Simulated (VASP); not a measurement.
# EuTiSe2 (Amm2) in VASP: single point with PBE

Aim: the single point of EuTiSe2 with PBE.

Program: VASP 6.6.1. These are calculated values, not measurements. Logs are shortened: lines on timing, memory, paths and dates and some standing lists are left out, and cuts for length are marked.

### Step 1. The cell of the first run

The structure is orthorhombic, space group Amm2 (No. 38). The conventional cell has a = 4.595 Å, b = 5.218 Å, c = 7.036 Å, α = 90.00°, β = 90.00°, γ = 90.00°. Within 4.4 Å of Eu (site symmetry mm2) lie 12 Se at 3.22 to 4.33 Å and 6 Ti at 3.56 to 3.57 Å and 4 Eu at 4.38 Å. Ti (site symmetry mm2) has 4 Se at 2.26 to 2.32 Å within 3.0 Å. Se (site symmetry m) has 1 Se at 1.56 Å within 2.1 Å.

The cell was generated, and may not be a known phase.

### Step 2. Single point, PBE, collinear spin, ferromagnetic start

Input file INCAR:

```
  PREC = Accurate
  ENCUT = 520
  EDIFF = 1E-6
  ISMEAR = 0
  SIGMA = 0.1
  LREAL = F
  LASPH = T
  NELM = 150
  ALGO = Normal
  ISIF = 2
  LWAVE = F
  LCHARG = F
  ISPIN = 2
  MAGMOM = 7 1 0 0
  LORBIT = 11
  LMAXMIX = 6
  GGA = PE
  NBANDS = 32
```

Input file KPOINTS:

```
regular mesh
0
Gamma
  4 4 4
```

Input file POSCAR:

```
EuTiSe2
1.0
    4.5952588000      0.0000000000      0.0000000000
    0.0000000000      2.6092094700      3.5178784700
    0.0000000000     -2.6092094700      3.5178784700
Eu Ti Se
1 1 2
Direct
    0.0000000000      0.0005396900      0.0005396900
    0.5000000000      0.6115784600      0.6115784600
    0.5000000000      0.4510784100      0.1518024500
    0.5000000000      0.1518024500      0.4510784100
```

Potentials or basis: VASP PAW PBE potentials, release 64 (Eu, Ti_sv, Se).

The run is started by

```bash
$ cat potpaw_PBE.64/Eu/POTCAR potpaw_PBE.64/Ti_sv/POTCAR potpaw_PBE.64/Se/POTCAR > POTCAR
$ mpirun -np 1 vasp_std > vasp.out
```

OUTCAR:

```text
PREC = Accurate
   ENCUT = 520
   EDIFF = 1E-6
   ISMEAR = 0
   LREAL = F
   LASPH = T
   NELM = 150
   ISIF = 2
   ISPIN = 2
   LORBIT = 11
   GGA = PE

 ion  position               nearest neighbor table
   1  0.000  0.001  0.001-
   2  0.500  0.612  0.612-   4 2.26   3 2.26   3 2.32   4 2.32
   3  0.500  0.451  0.152-   4 1.56   2 2.26   2 2.32
   4  0.500  0.152  0.451-   3 1.56   2 2.26   2 2.32

  LATTYP: Found a base centered orthorhombic cell.
 ALAT       =     5.2184189400
 B/A-ratio  =     1.3482545232
 C/A-ratio  =     0.8805844937

  Lattice vectors:

 A1 = (   0.0000000000,   2.6092094700,  -3.5178784700)
 A2 = (   0.0000000000,   2.6092094700,   3.5178784700)
 A3 = (   4.5952588000,   0.0000000000,   0.0000000000)

Analysis of symmetry for initial positions (statically):
=====================================================================
 Subroutine PRICEL returns:
 Original cell was already a primitive cell.

 Routine SETGRP: Setting up the symmetry group for a
 base centered orthorhombic supercell.

 Subroutine GETGRP returns: Found  4 space group operations
 (whereof  4 operations were pure point group operations)
 out of a pool of  8 trial point group operations.

The static configuration has the point symmetry C_2v.

Analysis of symmetry for dynamics (positions and initial velocities):
=====================================================================
 Subroutine PRICEL returns:
 Original cell was already a primitive cell.

 Routine SETGRP: Setting up the symmetry group for a
 base centered orthorhombic supercell.

 Subroutine GETGRP returns: Found  4 space group operations
 (whereof  4 operations were pure point group operations)
 out of a pool of  8 trial point group operations.

The dynamic configuration has the point symmetry C_2v.

Analysis of structural, dynamic, and magnetic symmetry:
=====================================================================
 Subroutine PRICEL returns:
 Original cell was already a primitive cell.

 Routine SETGRP: Setting up the symmetry group for a
 base centered orthorhombic supercell.

 Subroutine GETGRP returns: Found  4 space group operations
 (whereof  4 operations were pure point group operations)
 out of a pool of  8 trial point group operations.

The overall configuration has the point symmetry C_2v.

 Subroutine INISYM returns: Found  4 space group operations
 (whereof  4 operations are pure point group operations),
 and found     1 'primitive' translations

----------------------------------------------------------------------------------------

                                     Primitive cell

  volume of cell :      84.3587

  direct lattice vectors                    reciprocal lattice vectors
     4.595258800  0.000000000  0.000000000     0.217615600  0.000000000  0.000000000
     0.000000000  2.609209470  3.517878470     0.000000000  0.191628923  0.142131118
     0.000000000 -2.609209470  3.517878470     0.000000000 -0.191628923  0.142131118

  length of vectors
     4.595258800  4.379890751  4.379890751     0.217615600  0.238585202  0.238585202

  position of ions in fractional coordinates (direct lattice)
     0.000000000  0.000539690  0.000539690
     0.500000000  0.611578460  0.611578460
     0.500000000  0.451078410  0.151802450
     0.500000000  0.151802450  0.451078410

  ion indices of the primitive-cell ions
   primitive index   ion index
                 1           1
                 2           2
                 3           3
                 4           4

----------------------------------------------------------------------------------------

 KPOINTS: regular mesh

Automatic generation of k-mesh.
 Grid dimensions read from file:
 generate k-points for:    4    4    4

 Generating k-lattice:

  Cartesian coordinates                     Fractional coordinates (reciprocal lattice)
     0.054403900  0.000000000  0.000000000     0.250000000  0.000000000  0.000000000
     0.000000000  0.047907231  0.035532780     0.000000000  0.250000000 -0.000000000
     0.000000000 -0.047907231  0.035532780     0.000000000 -0.000000000  0.250000000

  Length of vectors
     0.054403900  0.059646301  0.059646301

  Shift w.r.t. Gamma in fractional coordinates (k-lattice)
     0.000000000  0.000000000  0.000000000

 Subroutine IBZKPT returns following result:
 ===========================================

 Found     21 irreducible k-points:

 Following reciprocal coordinates:
            Coordinates               Weight
  0.000000  0.000000  0.000000      1.000000
  0.250000  0.000000  0.000000      2.000000
  0.500000  0.000000  0.000000      1.000000
  0.000000  0.250000  0.000000      4.000000
  0.250000  0.250000  0.000000      8.000000
  0.500000  0.250000  0.000000      4.000000
[... 13 lines left out ...]
  0.250000  0.500000  0.500000      2.000000
  0.500000  0.500000  0.500000      1.000000
   k-points           NKPTS =     21   k-points in BZ     NKDIM =     21   number of bands    NBANDS=     32
   number of dos      NEDOS =    301   number of ions     NIONS =      4
   total plane-waves  NPLWV =  46656
   dimension x,y,z NGX =    36 NGY =   36 NGZ =   36
   dimension x,y,z NGXF=    72 NGYF=   72 NGZF=   72
   ions per type =               1   1   2
   NGX,Y,Z   is equivalent  to a cutoff of  13.02, 13.66, 13.66 a.u.
   NGXF,Y,Z  is equivalent  to a cutoff of  26.05, 27.33, 27.33 a.u.
 SYSTEM =  unknown system
   PREC   = accura    normal or accurate (medium, high low for compatibility)
   ISTART =      0    job   : 0-new  1-cont  2-samecut
   ICHARG =      2    charge: 1-file 2-atom 10-const
   ISPIN  =      2    spin polarized calculation?
   LNONCOLLINEAR =      F non collinear calculations
   LSORBIT =      F    spin-orbit coupling
   LASPH  =      T    aspherical Exc in radial PAW
   ENCUT  =  520.0 eV  38.22 Ry    6.18 a.u.   8.54  8.14  8.14*2*pi/ulx,y,z
   NELM   =    150;   NELMIN=  2; NELMDL= -5     # of ELM steps
   EDIFF  = 0.1E-05   stopping-criterion for ELM
   LREAL  =      F    real-space projection
   EDIFFG = 0.1E-04   stopping-criterion for IOM
   NSW    =      0    number of steps for IOM
   IBRION =     -1    ionic relax: 0-MD 1-quasi-New 2-CG
   NFREE  =      0    steps in history (QN), initial steepest desc. (CG)
   ISIF   =      2    stress and relaxation
   ISYM   =      2    0-nonsym 1-usesym 2-fastsym
   POTIM  = 0.5000    time-step for ionic-motion
   TEBEG  =    0.0;   TEEND  =   0.0 temperature during run
   PSTRESS=    0.0 pullay stress
   NELECT =      41.0000    total number of electrons
   NUPDOWN=      -1.0000    fix difference up-down
   EMIN   =  10.00;   EMAX   =-10.00  energy-range for DOS
   EFERMI =   0.00;   METHOD = LEGACY
   ISMEAR =     0;   SIGMA  =   0.10  broadening in eV -4-tet -1-fermi 0-gaus
   EFERMI_NEDOS =   21; number of points for ismear=-14 and -15
   IALGO  =     38    algorithm
   IMIX   =      4    mixing-type and parameters
     AMIX     =   0.40;   BMIX     =  1.00
     AMIX_MAG =   1.60;   BMIX_MAG =  1.00
  volume/ion in A,a.u.               =      21.09       142.32
  Fermi-wavevector in a.u.,A,eV,Ry     =   1.287141  2.432344 22.541215  1.656733
  Thomas-Fermi vector in A             =   2.419173
   LORBIT       =     11    0 simple, 1 ext, 2 COOP (PROOUT), +10 PAW based schemes
   GGA     = PE    functional components
   LHFCALC =     F    Hartree Fock is set to
   AEXX    =    0.0000 exact exchange contribution
   IVDW    =     0    specifies the selected vdW correction
   LEPSILON=     F    determine dielectric tensor
   LRPA    =     F    only Hartree local field effects (RPA)
 spin polarized calculation
 Gauss-broadening in eV      SIGMA  =   0.10
  energy-cutoff  :      520.00
  volume of cell :       84.36
 maximum number of plane-waves:      2294
 NGX is ok and might be reduce to    36
   NGX = 17   NGY = 17   NGZ = 17

 number of electron      41.0000004 magnetization       7.1866560

 Free energy of the ion-electron system (eV)
  ---------------------------------------------------
  ext. energy  EPLUGINS =         0.00000000
  ---------------------------------------------------
  free energy    TOTEN  =       -11.99584665 eV

  energy without entropy =      -11.98070981  energy(sigma->0) =      -11.98827823

 E-fermi :   6.7774     XC(G=0): -10.4650

 val. band max:        6.7499394432   @ k =   0.0000  -0.2500   0.2500
 cond. band min:       6.7876398233   @ k =   0.5000   0.2500   0.2500
 fundamental gap:      0.0377003801
 Fermi energy:         6.7774104661

 spin component 1

 k-point     1 :       0.0000    0.0000    0.0000
  band No.  band energies     occupation
      1     -49.7174      1.00000
      2     -34.9127      1.00000
      3     -26.3627      1.00000
      4     -26.1379      1.00000
      5     -26.0513      1.00000
      6     -15.5435      1.00000
[... 724 lines left out ...]
     31      10.4841      0.00000
     32      10.7455      0.00000
 Fermi energy:         6.7774104661

 spin component 2

 k-point     1 :       0.0000    0.0000    0.0000
  band No.  band energies     occupation
      1     -49.6627      1.00000
      2     -31.8141      1.00000
      3     -26.3035      1.00000
      4     -26.1088      1.00000
      5     -25.9727      1.00000
      6     -15.5208      1.00000
[... 724 lines left out ...]
     31      11.4676      0.00000
     32      11.6388      0.00000

------------------------ aborting loop because EDIFF is reached ----------------------------------------

  FORCE on cell =-STRESS in cart. coord.  units (eV):
  Direction    XX          YY          ZZ          XY          YZ          ZX
  --------------------------------------------------------------------------------------
  -------------------------------------------------------------------------------------
  Total       -0.3754734    112.5185213     12.7172169      0.0000000      0.0000000      0.0000000
  in kB       -7.1311579   2137.0016087    241.5310179      0.0000000      0.0000000      0.0000000
  external PRESSURE =     790.4671562 kB  Pullay stress =       0.0000000 kB

 VOLUME and BASIS-vectors are now :
 -----------------------------------------------------------------------------
  energy-cutoff  :      520.00
  volume of cell :       84.36
      direct lattice vectors                 reciprocal lattice vectors
     4.595258800  0.000000000  0.000000000     0.217615600  0.000000000  0.000000000
     0.000000000  2.609209470  3.517878470     0.000000000  0.191628923  0.142131118
     0.000000000 -2.609209470  3.517878470     0.000000000 -0.191628923  0.142131118

 POSITION                                       TOTAL-FORCE (eV/Angst)
 -----------------------------------------------------------------------------------
      0.00000      0.00000      0.00380         0.000000     -0.000000     -0.322351
      2.29763      0.00000      4.30292         0.000000     -0.000000      0.136457
      2.29763      0.78087      2.12086         0.000000     64.526425      0.092947
      2.29763     -0.78087      2.12086         0.000000    -64.526425      0.092947
 -----------------------------------------------------------------------------------
    total drift:                                0.000000      0.000000      0.000053

  FREE ENERGIE OF THE ION-ELECTRON SYSTEM (eV)
  ---------------------------------------------------
  free  energy   TOTEN  =       -11.9958466499 eV

  energy  without entropy=      -11.9807098066  energy(sigma->0) =      -11.98827823

 total charge

# of ion       s       p       d       f       tot
--------------------------------------------------
    1        2.041   5.730   0.369   6.657  14.797
    2        2.182   6.161   2.365   0.000  10.708
    3        1.513   2.994   0.419   0.000   4.926
    4        1.513   2.994   0.419   0.000   4.926
--------------------------------------------------
tot          7.250  17.880   3.571   6.657  35.357

 magnetization (x)

# of ion       s       p       d       f       tot
--------------------------------------------------
    1       -0.008  -0.112   0.108   6.629   6.618
    2        0.001   0.004   0.061   0.000   0.066
    3       -0.000  -0.017   0.011   0.000  -0.006
    4       -0.000  -0.017   0.011   0.000  -0.006
--------------------------------------------------
tot         -0.007  -0.141   0.191   6.629   6.673
```

It took 1.7 min on 1 thread of Intel Xeon 6975P-C (Granite Rapids), shared host; peak memory 0.31 GiB.

What came out:

| Property | Result |
| --- | --- |
| Free energy | -11.9958 eV |
| Pressure | 79.0 GPa |
| Largest force | 64.526 eV/Å |
| Net moment | 7.19 μB per cell |
| Site moments | Eu +6.62; Ti +0.07; Se -0.01 μB |
| Valence electrons inside the program's atomic spheres | Eu 14.80; Ti 10.71; Se 4.93 |

Forces on the atoms (eV/Å):
```
Eu    0.000   0.000  -0.322
Ti    0.000   0.000   0.136
Se    0.000  64.526   0.093
Se    0.000 -64.526   0.093
```

Caveat: the k points lie up to 0.37 Å⁻¹ apart; atoms lie so close that the PAW spheres overlap strongly, which falsifies energies and pressures; spin-orbit coupling is left out, which moves the levels of the heavy elements; a cell with one magnetic atom can't hold antiferromagnetic order, which such compounds often take; semilocal functionals describe open f shells poorly, which spoils levels, moments and volumes; forces of over 1 eV/Å act on the atoms, so gaps and moduli don't describe the material at rest. With open d or f shells a metallic result of PBE can be an artefact of self-interaction; +U or a hybrid may open a gap.
